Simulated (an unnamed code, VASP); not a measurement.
## P in VASP and in the unnamed code

File INCAR:

```
SYSTEM = P
PREC     = Accurate       ! precision mode
ENCUT    = 520            ! plane-wave cutoff, eV
EDIFF    = 1E-7           ! SCF threshold, eV
ISMEAR   = 0              ! smearing method
SIGMA    = 0.15           ! smearing width, eV
LREAL    = .False.        ! projectors in reciprocal space
LASPH    = .True.         ! aspherical terms in the spheres
NELM     = 60             ! most SCF steps
ALGO     = Normal         ! electronic algorithm
ISIF     = 2              ! what is computed and relaxed
LWAVE    = .False.        ! write WAVECAR
LCHARG   = .False.        ! write CHGCAR
GGA      = PE             ! functional
IVDW     = 12             ! dispersion correction
NBANDS   = 30             ! bands
```

The input KPOINTS:

```
Automatic mesh
0
Gamma
  12 12 12
  0 0 0
```

File POSCAR:

```
P
1.0
    0.0000000000     -4.8145205296      0.0000000000
   -4.8145205296      0.0000000000      0.0000000000
    0.0000000000      0.0000000000     -4.8147372170
P
8
Direct
    0.5000000000      0.5000000000      0.4065369552
    0.5000000000      0.5000000000      0.0000000000
    0.0000000000      0.5000000000      0.5000000000
    0.0000000000      0.5000000000      0.0000000000
    0.5000000000      0.0000000000      0.5000000000
    0.5000000000      0.0000000000      0.0000000000
    0.0000000000      0.0000000000      0.5000000000
    0.0000000000      0.0000000000      0.0000000000
```

Input for the unnamed code:

```yaml
crystal:
  lattice:
    - [0.0, -4.8145205296, 0.0]
    - [-4.8145205296, 0.0, 0.0]
    - [0.0, 0.0, -4.814737217]
  atoms:
    - { symbol: P, position: [0.5, 0.5, 0.4065369552] }
    - { symbol: P, position: [0.5, 0.5, 0.0] }
    - { symbol: P, position: [0.0, 0.5, 0.5] }
    - { symbol: P, position: [0.0, 0.5, 0.0] }
    - { symbol: P, position: [0.5, 0.0, 0.5] }
    - { symbol: P, position: [0.5, 0.0, 0.0] }
    - { symbol: P, position: [0.0, 0.0, 0.5] }
    - { symbol: P, position: [0.0, 0.0, 0.0] }
basis:
  ecutwfc: 420
kpoints:
  mp_grid: { grid: [12, 12, 12] }
hamiltonian:
  xc: pbe
  dispersion: d3bj
scf:
  occupations: { method: gaussian, width: 0.15 }
output:
  forces: true
  stress: true
  eigenvalues: true
  write_density: true
  write_potential: true
  elf: true
  volumetric_format: npy
```

Alike in both runs: task single point; functional PBE; dispersion D3(BJ); k mesh 12 × 12 × 12; occupations gaussian, width 0.15 eV; no spin polarisation.

|  | VASP | unnamed code |
| --- | --- | --- |
| version | VASP 6.6.1 | unnamed code |
| potentials or method | VASP PAW PBE potentials, release 64 (P) | scalar-relativistic, plane waves, PAW |
| plane-wave cutoff (eV) | 520 | 420 |
| valence electrons in the cell | 40 | 40 |

The unnamed code gave:

| Item | Value |
| --- | --- |
| gap on the k mesh at the Fermi level (eV) | none |
| pressure (GPa) | 5.1 |
| traceless stress, the component that is largest in VASP (GPa) | 7.49 |
| rms of the force components (eV/Å) | 1.427 |

Q: What did VASP give for the same quantities?

A: gap on the k mesh at the Fermi level (eV): none; pressure (GPa): 4.7; traceless stress, the component that is largest in VASP (GPa): 7.31; rms of the force components (eV/Å): 1.395.

Atom by atom the forces differ by 0.033 eV/Å (rms over components). A gap of «none» marks a metal or a gap that the smearing closes.

Run times:

- unnamed code: 44 s of wall time on 1 thread of an Intel Xeon Platinum 8488C (Sapphire Rapids), started by `dft run input.yaml --threads 1 --pin off --max-ram 2560MiB --backend cpu --events-out ev --progress --plain --runs-dir out`.

Each time is that of a single run on a shared host, so it is rough. A run may also have computed things that aren't shown. The unnamed code was a development build.
